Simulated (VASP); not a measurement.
Runs of VASP 6.6.1 on GaAs. The structure is that of space group F-43m (No. 216), or close to it. The cells are those of the table. 

```tsv
task	cell	k mesh	smearing	gap on the mesh (eV)	pressure (GPa)
single point	a = 3.962 Å, angles 60.0°, 2 atoms	12 × 12 × 12	gaussian 0.01 eV	0.54	0.3
single point	a = 4.009 Å, angles 60.0°, 2 atoms	6 × 6 × 6	gaussian 0.1 eV	(a)	-2.2
single point	a = 3.962 Å, angles 60.0°, 2 atoms	12 × 12 × 12	gaussian 0.02 eV	0.54	0.3
relaxation of cell and atoms	relaxed from a = 4.009 Å, angles 60.0°, 2 atoms	12 × 12 × 12	gaussian 0.01 eV	0.50	0.0
```

Alike in all rows: level LDA; potentials or basis VASP PAW LDA potentials, release 64 (Ga_d, As); no spin polarisation; cutoff (eV) 500.

Problem. Estimate the missing entries.

Solution. (a) 0.26.

Caveats: semilocal functionals underestimate gaps, and a narrow one can read as zero.

A k mesh can miss the band edges, and the runs leave out spin-orbit coupling on As, Ga.

Wall times with 2 atoms in the input: LDA single point (3 runs), 22 to 54 s each; LDA cell relaxation, 2 min. They ran on one MPI rank of Intel Xeon 8481C. Launch command: `mpirun -np 1 vasp_std > vasp.out`. The times give a sense of scale, and aren't a controlled comparison. The hosts were shared with other jobs.
